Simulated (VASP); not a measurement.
A run of VASP 6.6.1 is set up as follows.

The input POSCAR:

```
Co
1.0
    0.0000000000      1.7562193677      1.7562193677
    1.7562193677      0.0000000000      1.7562193677
    1.7562193677      1.7562193677      0.0000000000
Co
1
Direct
    0.0000000000      0.0000000000      0.0000000000
```

The input INCAR.step1:

```
SYSTEM = Co
PREC = Accurate
ENCUT = 520
ISMEAR = 0
SIGMA = 0.1
LREAL = .False.
LASPH = .True.
NELM = 150
ISPIN = 2
MAGMOM = 2.08
LMAXMIX = 4
NBANDS = 14
GGA = PE
ALGO = Normal
EDIFF = 1E-4
LWAVE = .True.
LCHARG = .False.
```

Contents of INCAR.step2:

```
SYSTEM = Co
PREC = Accurate
ENCUT = 520
EDIFF = 1E-7
ISMEAR = 0
SIGMA = 0.1
LREAL = .False.
LASPH = .True.
NELM = 150
ALGO = Normal
ISIF = 2
LWAVE = .False.
LCHARG = .False.
ISPIN = 2
MAGMOM = 2.08
LORBIT = 11
LMAXMIX = 4
METAGGA = R2SCAN
LMIXTAU = .True.
NBANDS = 14
ISTART = 1
```

KPOINTS

```
regular mesh
0
Gamma
  26 26 26
  0 0 0
```

Potentials or basis: VASP PAW PBE potentials, release 64 (Co).

Run with:

```bash
$ cat potpaw_PBE.64/Co/POTCAR > POTCAR
$ cp INCAR.step1 INCAR
$ mpirun -np 1 vasp_std > vasp.out
$ cp INCAR.step2 INCAR
$ mpirun -np 1 vasp_std > vasp.out
```

(1) Predict the pressure.

(2) What does it give for the net moment?

(3) What does it give for the site moments?

Answers

(1) 0.0 GPa.

(2) 1.83 μB per cell.

(3) Co +1.88 μB.

Caveat: the PAW data sets were made with another functional, which shifts forces and pressure a little.

Cost: the r2SCAN single point behind this took 6.7 min of wall time on one MPI rank of Intel Xeon Platinum 8488C (Sapphire Rapids). The host was shared, so the time is rough.
